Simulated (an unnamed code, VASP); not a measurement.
**One calculation of SiGe, two programs**

```xyz
4
Lattice="3.9207 0.0000 0.0000 -1.9603 3.3954 0.0000 0.0000 0.0000 18.6760" Properties=species:S:1:pos:R:3 pbc="T T T"
Si    0.0000    2.2636    5.0880
Si    0.0000    4.5272    9.6760
Ge    1.9603    1.1318    4.5000
Ge    1.9603    3.3954    9.0880
```

Alike in both runs: task single point; functional PBE; dispersion D3(BJ); k mesh 9 × 9 × 1; occupations gaussian, width 0.1 eV; no spin polarisation.

|  | VASP | unnamed code |
| --- | --- | --- |
| version | VASP 6.6.1 | unnamed code |
| potentials or method | VASP PAW PBE potentials, release 64 (Si, Ge_d) | scalar-relativistic, plane waves, PAW |
| plane-wave cutoff (eV) | 410 | 420 |
| valence electrons in the cell | 36 | 36 |

VASP gave:

| Property | Result |
| --- | --- |
| gap on the k mesh at the Fermi level (eV) | 0.01 |
| least direct gap on the mesh (eV) | 0.01 |
| rms of the force components (eV/Å) | 0.049 |

Q: What did the unnamed code give for the same quantities?

A: gap on the k mesh at the Fermi level (eV): 0.01; least direct gap on the mesh (eV): 0.01; rms of the force components (eV/Å): 0.051.

Time and hardware:

- unnamed code: 6.1 s of wall time on 1 thread of an Arm Neoverse V1, started by `dft run input.yaml --threads 1 --pin off --max-ram 3072MiB --backend cpu --events-out ev --progress --plain --runs-dir out`.

Each time is that of a single run on a shared host, so it is rough. A run may also have computed things that aren't shown. The unnamed code was a development build. These times show the scale of the cost.
